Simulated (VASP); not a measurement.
## Te2Mo: single point with HSE06

Te2Mo, a slab with vacuum:

```
CELL_PARAMETERS angstrom
3.56136 0.00000 0.00000
-1.78068 3.08423 0.00000
0.00000 0.00000 31.53418
ATOMIC_POSITIONS crystal
Mo 0.33333 0.66667 0.28540
Te 0.66667 0.33333 0.34214
Te 0.66667 0.33333 0.22867
```

```json
{
  "Program": "VASP 6.6.1",
  "Task": "single point",
  "Functional": "HSE06",
  "Potentials or basis": "VASP PAW PBE potentials, release 64 (Mo_sv, Te)",
  "Cutoff": "520 eV",
  "k mesh": "6 × 6 × 1",
  "Occupations": "gaussian, width 0.01 eV",
  "Spin": "no spin polarisation",
  "Dipole correction": "yes",
  "Grid for exact exchange (PRECFOCK)": "Normal",
  "Further INCAR settings": "ALGO = Normal; EDIFF = 1e-07; NBANDS = 20",
  "Share of exact exchange": "0.25",
  "Screening parameter": "0.2079 1/Å"
}
```

* Largest force: 0.304 eV/Å
* Band gap on the k mesh: 1.45 eV

Forces in eV/Å, atoms in the order of the input:
```
Mo   0.000  0.000  0.000
Te   0.000  0.000 -0.304
Te   0.000  0.000  0.304
```

Levels at points of the mesh, in eV from the valence-band top:
```tsv
k point	band 10	band 11	band 12	band 13	band 14	band 15	band 16	band 17
(0.00, 0.00, 0.00)	-1.90	-1.07	-1.07	-0.46	3.64	3.64	3.98	3.98
(0.50, 0.00, 0.00)	-2.67	-1.86	-0.86	-0.50	1.85	2.28	3.94	4.40
```

It took 56 min on 1 thread of Oxide Virtual Turin-like Processor, with other jobs on the host, peak memory 0.61 GiB.

Caveat: the PAW data sets were made with another functional, which shifts forces and pressure a little; spin-orbit coupling is left out, which moves the levels of the heavy elements.
